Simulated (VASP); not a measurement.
# LaHg2 (P6/mmm) in VASP: further runs, part 2 of 2

VASP 6.6.1. Earlier steps stand in the parts before.

### Step 5. Single point, LDA (equal xx and yy strain of +2 %)

File INCAR:

```
PREC     = Accurate       # precision mode
ENCUT    = 520            # plane-wave cutoff, eV
EDIFF    = 1E-6           # SCF threshold, eV
ISMEAR   = -1             # smearing method
SIGMA    = 0.08           # smearing width, eV
LREAL    = F              # projectors in reciprocal space
LASPH    = T              # aspherical terms in the spheres
NELM     = 80             # most SCF steps
ALGO     = Normal         # electronic algorithm
ISIF     = 2              # what is computed and relaxed
LWAVE    = F              # write WAVECAR
LCHARG   = F              # write CHGCAR
GGA      = CA             # functional
NBANDS   = 24             # bands
```

File KPOINTS:

```
Automatic mesh
0
Gamma
  8 8 9
```

File POSCAR:

```
LaHg2
1.0
    5.0571582545      0.0000000000      0.0000000000
   -2.5285791273      4.3796275194      0.0000000000
    0.0000000000      0.0000000000      3.6400000000
La Hg
1 2
Direct
    0.0000000000      0.0000000000      0.0000000000
    0.3333333333      0.6666666667      0.5000000000
    0.6666666667      0.3333333333      0.5000000000
```

Potentials or basis: VASP PAW LDA potentials, release 64 (La, Hg).

Run with:

```bash
$ cat potpaw_LDA.64/La/POTCAR potpaw_LDA.64/Hg/POTCAR > POTCAR
$ mpirun -np 1 vasp_std > vasp.out
```

OUTCAR:

```text
PREC = Accurate
   ENCUT = 520
   EDIFF = 1E-6
   ISMEAR = -1
   LREAL = F
   LASPH = T
   NELM = 80
   ISIF = 2
   GGA = CA

 ion  position               nearest neighbor table
   1  0.000  0.000  0.000-   2 3.44   3 3.44   2 3.44   3 3.44   3 3.44   3 3.44   2 3.44   2 3.44
                             3 3.44   3 3.44   2 3.44   2 3.44
   2  0.333  0.667  0.500-   3 2.92   3 2.92   3 2.92   1 3.44   1 3.44   1 3.44   1 3.44   1 3.44
                             1 3.44
   3  0.667  0.333  0.500-   2 2.92   2 2.92   2 2.92   1 3.44   1 3.44   1 3.44   1 3.44   1 3.44
                             1 3.44

  LATTYP: Found a hexagonal cell.
 ALAT       =     5.0571582545
 C/A-ratio  =     0.7197718198

  Lattice vectors:

 A1 = (   5.0571582545,   0.0000000000,   0.0000000000)
 A2 = (  -2.5285791273,   4.3796275194,   0.0000000000)
 A3 = (   0.0000000000,   0.0000000000,   3.6400000000)

Analysis of symmetry for initial positions (statically):
=====================================================================
 Subroutine PRICEL returns:
 Original cell was already a primitive cell.

 Routine SETGRP: Setting up the symmetry group for a
 hexagonal supercell.

 Subroutine GETGRP returns: Found 24 space group operations
 (whereof 24 operations were pure point group operations)
 out of a pool of 24 trial point group operations.

The static configuration has the point symmetry D_6h.

Analysis of symmetry for dynamics (positions and initial velocities):
=====================================================================
 Subroutine PRICEL returns:
 Original cell was already a primitive cell.

 Routine SETGRP: Setting up the symmetry group for a
 hexagonal supercell.

 Subroutine GETGRP returns: Found 24 space group operations
 (whereof 24 operations were pure point group operations)
 out of a pool of 24 trial point group operations.

The dynamic configuration has the point symmetry D_6h.

 Subroutine INISYM returns: Found 24 space group operations
 (whereof 24 operations are pure point group operations),
 and found     1 'primitive' translations

----------------------------------------------------------------------------------------

                                     Primitive cell

  volume of cell :      80.6204

  direct lattice vectors                    reciprocal lattice vectors
     5.057158255  0.000000000  0.000000000     0.197739511  0.114164960  0.000000000
    -2.528579127  4.379627519  0.000000000     0.000000000  0.228329920  0.000000000
     0.000000000  0.000000000  3.640000000     0.000000000  0.000000000  0.274725275

  length of vectors
     5.057158255  5.057158255  3.640000000     0.228329920  0.228329920  0.274725275

  position of ions in fractional coordinates (direct lattice)
     0.000000000  0.000000000  0.000000000
     0.333333333  0.666666667  0.500000000
     0.666666667  0.333333333  0.500000000

  ion indices of the primitive-cell ions
   primitive index   ion index
                 1           1
                 2           2
                 3           3

----------------------------------------------------------------------------------------

 KPOINTS: Automatic mesh

Automatic generation of k-mesh.
 Grid dimensions read from file:
 generate k-points for:    8    8    9

 Generating k-lattice:

  Cartesian coordinates                     Fractional coordinates (reciprocal lattice)
     0.024717439  0.014270620  0.000000000     0.125000000  0.000000000  0.000000000
     0.000000000  0.028541240  0.000000000     0.000000000  0.125000000  0.000000000
     0.000000000  0.000000000  0.030525031     0.000000000  0.000000000  0.111111111

  Length of vectors
     0.028541240  0.028541240  0.030525031

  Shift w.r.t. Gamma in fractional coordinates (k-lattice)
     0.000000000  0.000000000  0.000000000

 Subroutine IBZKPT returns following result:
 ===========================================

 Found     50 irreducible k-points:

 Following reciprocal coordinates:
            Coordinates               Weight
  0.000000  0.000000  0.000000      1.000000
  0.125000  0.000000  0.000000      6.000000
  0.250000  0.000000  0.000000      6.000000
  0.375000  0.000000  0.000000      6.000000
  0.500000  0.000000  0.000000      3.000000
  0.125000  0.125000  0.000000      6.000000
[... 16 lines left out ...]
  0.250000  0.000000  0.222222     12.000000
  0.375000  0.000000  0.222222     12.000000
 [... further k-points ...]
   k-points           NKPTS =     50   k-points in BZ     NKDIM =     50   number of bands    NBANDS=     24
   number of dos      NEDOS =    301   number of ions     NIONS =      3
   total plane-waves  NPLWV =  44800
   dimension x,y,z NGX =    40 NGY =   40 NGZ =   28
   dimension x,y,z NGXF=    80 NGYF=   80 NGZF=   56
   ions per type =               1   2
   NGX,Y,Z   is equivalent  to a cutoff of  13.15, 13.15, 12.79 a.u.
   NGXF,Y,Z  is equivalent  to a cutoff of  26.30, 26.30, 25.58 a.u.
 SYSTEM =  unknown system
   PREC   = accura    normal or accurate (medium, high low for compatibility)
   ISTART =      0    job   : 0-new  1-cont  2-samecut
   ICHARG =      2    charge: 1-file 2-atom 10-const
   ISPIN  =      1    spin polarized calculation?
   LNONCOLLINEAR =      F non collinear calculations
   LSORBIT =      F    spin-orbit coupling
   LASPH  =      T    aspherical Exc in radial PAW
   ENCUT  =  520.0 eV  38.22 Ry    6.18 a.u.   9.40  9.40  6.77*2*pi/ulx,y,z
   NELM   =     80;   NELMIN=  2; NELMDL= -5     # of ELM steps
   EDIFF  = 0.1E-05   stopping-criterion for ELM
   LREAL  =      F    real-space projection
   EDIFFG = 0.1E-04   stopping-criterion for IOM
   NSW    =      0    number of steps for IOM
   IBRION =     -1    ionic relax: 0-MD 1-quasi-New 2-CG
   NFREE  =      0    steps in history (QN), initial steepest desc. (CG)
   ISIF   =      2    stress and relaxation
   ISYM   =      2    0-nonsym 1-usesym 2-fastsym
   POTIM  = 0.5000    time-step for ionic-motion
   TEBEG  =    0.0;   TEEND  =   0.0 temperature during run
   PSTRESS=    0.0 pullay stress
   NELECT =      35.0000    total number of electrons
   NUPDOWN=      -1.0000    fix difference up-down
   EMIN   =  10.00;   EMAX   =-10.00  energy-range for DOS
   EFERMI =   0.00;   METHOD = LEGACY
   ISMEAR =    -1;   SIGMA  =   0.08  broadening in eV -4-tet -1-fermi 0-gaus
   EFERMI_NEDOS =   21; number of points for ismear=-14 and -15
   IALGO  =     38    algorithm
   IMIX   =      4    mixing-type and parameters
     AMIX     =   0.40;   BMIX     =  1.00
     AMIX_MAG =   1.60;   BMIX_MAG =  1.00
  volume/ion in A,a.u.               =      26.87       181.35
  Fermi-wavevector in a.u.,A,eV,Ry     =   1.239603  2.342509 20.906911  1.536615
  Thomas-Fermi vector in A             =   2.374079
   LORBIT       =      0    0 simple, 1 ext, 2 COOP (PROOUT), +10 PAW based schemes
   GGA     = CA    functional components
   LHFCALC =     F    Hartree Fock is set to
   AEXX    =    0.0000 exact exchange contribution
   IVDW    =     0    specifies the selected vdW correction
   LEPSILON=     F    determine dielectric tensor
   LRPA    =     F    only Hartree local field effects (RPA)
 non-spin polarized calculation
  energy-cutoff  :      520.00
  volume of cell :       80.62
 maximum number of plane-waves:      2203
 NGX is ok and might be reduce to    40

 number of electron      34.9999995 magnetization

 Free energy of the ion-electron system (eV)
  ---------------------------------------------------
  ext. energy  EPLUGINS =         0.00000000
  ---------------------------------------------------
  free energy    TOTEN  =        -9.27645564 eV

  energy without entropy =       -9.22408253  energy(sigma->0) =       -9.25026908

 E-fermi :   5.4296     XC(G=0): -10.7617

 val. band max:        5.4280313147   @ k =   0.2500   0.0000   0.1111
 cond. band min:       5.4438881412   @ k =   0.2500   0.1250   0.0000
 fundamental gap:      0.0158568265
 Fermi energy:         5.4296133136

 k-point     1 :       0.0000    0.0000    0.0000
  band No.  band energies     occupation
      1     -27.6030      2.00000
      2     -11.3518      2.00000
      3     -11.3518      2.00000
      4     -10.8819      2.00000
      5      -2.9274      2.00000
      6      -2.1995      2.00000
[... 16 lines left out ...]
     23       6.9625      0.00000
     24       7.0105      0.00000
[... 598 lines left out ...]
      2     -11.3757      2.00000
      3     -11.3117      2.00000
      4     -11.3114      2.00000
      5      -2.6499      2.00000
      6      -2.4656      2.00000
[... 16 lines left out ...]
     23       6.9198      0.00000
     24       6.9616      0.00000

 [... further k-points ...]
[... 5 lines left out ...]
  --------------------------------------------------------------------------------------
  -------------------------------------------------------------------------------------
  Total       -2.7025718     -2.7025718     -2.3745195      0.0000000      0.0000000      0.0000000
  in kB      -53.7084623    -53.7084623    -47.1890481      0.0000000      0.0000000      0.0000000
  external PRESSURE =     -51.5353242 kB  Pullay stress =       0.0000000 kB

 VOLUME and BASIS-vectors are now :
 -----------------------------------------------------------------------------
  energy-cutoff  :      520.00
  volume of cell :       80.62
      direct lattice vectors                 reciprocal lattice vectors
     5.057158255  0.000000000  0.000000000     0.197739511  0.114164960  0.000000000
    -2.528579127  4.379627519  0.000000000     0.000000000  0.228329920  0.000000000
     0.000000000  0.000000000  3.640000000     0.000000000  0.000000000  0.274725275

 POSITION                                       TOTAL-FORCE (eV/Angst)
 -----------------------------------------------------------------------------------
      0.00000      0.00000      0.00000         0.000000      0.000000      0.000000
     -0.00000      2.91975      1.82000        -0.000000      0.000000      0.000000
      2.52858      1.45988      1.82000         0.000000     -0.000000      0.000000
 -----------------------------------------------------------------------------------
    total drift:                                0.000000      0.000000      0.000000

  FREE ENERGIE OF THE ION-ELECTRON SYSTEM (eV)
  ---------------------------------------------------
  free  energy   TOTEN  =        -9.2764556369 eV

  energy  without entropy=       -9.2240825321  energy(sigma->0) =       -9.25026908
```

Wall time 57 s (1 thread of Intel Xeon 6975P-C (Granite Rapids), shared host); peak memory 0.24 GiB.

Results:

| Quantity | Value |
| --- | --- |
| Free energy | -9.2765 eV |
| Pressure | -5.2 GPa |
| Band gap on the k mesh | zero (an odd number of electrons rules out a gap without spin polarisation) |

Caveat: the cell differs from its parent crystal (equal xx and yy strain of +2 %); the cell stands under tension; spin-orbit coupling is left out, which moves the levels of the heavy elements.

### Step 6. Overview

| cell | gap on the mesh (eV) | pressure (GPa) |
| --- | --- | --- |
| a = 4.859, b = 4.859, c = 3.640 Å, angles 90.0, 90.0, 120.0°, 3 atoms | none | 0.8 |
| a = 4.908, b = 4.908, c = 3.640 Å, angles 90.0, 90.0, 120.0°, 3 atoms | none | -1.0 |
| a = 5.008, b = 5.008, c = 3.640 Å, angles 90.0, 90.0, 120.0°, 3 atoms | none | -4.0 |
| a = 5.057, b = 5.057, c = 3.640 Å, angles 90.0, 90.0, 120.0°, 3 atoms | none | -5.2 |

Alike in all rows: task single point; level LDA; potentials or basis VASP PAW LDA potentials, release 64 (La, Hg); no spin polarisation; k mesh 8 × 8 × 9; cutoff (eV) 520; smearing fermi-dirac 0.08 eV.

Caveats: spin-orbit coupling is left out, which moves the levels of the heavy elements; the cell stands under tension (at least some runs).

Absolute energies hang on the potentials; compare differences alone.

The gap in the log of VASP goes by the Fermi energy; the results here count the filled bands.